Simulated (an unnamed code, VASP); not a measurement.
**Mg in VASP and in the unnamed code**

```
CELL_PARAMETERS angstrom
1.60085 0.68065 7.30724
-1.60085 0.68065 7.30724
0.00000 -2.13560 7.39971
ATOMIC_POSITIONS crystal
Mg 0.99523 0.99523 0.00595
Mg 0.22218 0.22218 0.22528
Mg 0.78259 0.78259 0.76877
```

Alike in both runs: task single point; functional PBE; k mesh 14 × 14 × 14; occupations gaussian, width 0.1 eV; no spin polarisation.

```csv
,VASP,unnamed code
version,VASP 6.6.1,unnamed code
potentials or method,"VASP PAW PBE potentials, release 64 (Mg)","scalar-relativistic, plane waves, PAW"
plane-wave cutoff (eV),520,420
valence electrons in the cell,6,30
```

```csv
,VASP,unnamed code,unnamed code less VASP
gap on the k mesh at the Fermi level (eV),none,none,-
pressure (GPa),1.9,2.0,+0.12
"traceless stress, the component that is largest in VASP (GPa)",2.86,2.85,-0.004
rms of the force components (eV/Å),0.083,0.083,-0.0003
```

Atom by atom the forces differ by 0.000 eV/Å (rms over components). A gap of «none» marks a metal or a gap that the smearing closes. VASP's potentials hold 6 valence electrons a cell and the unnamed code's 30, so a difference there can come from the potentials and not from the codes.

Cost of the runs:

|  | VASP | unnamed code |
| --- | --- | --- |
| wall time | not given | 101 s |
| run on | 1 core | 1 thread |
| processor | Intel Xeon Platinum 8259CL (Skylake/Cascade Lake) | not recorded |
| launch command | `mpirun -np 1 vasp_std > vasp.out` | `dft run input.yaml --threads 1 --pin off --max-ram 1331MiB --backend cpu --events-out ev --progress --plain --runs-dir out` |

Each run was timed once on a shared host, so it is rough. A time includes anything else that the run computed. The unnamed code was a development build. These times show the scale of the cost.
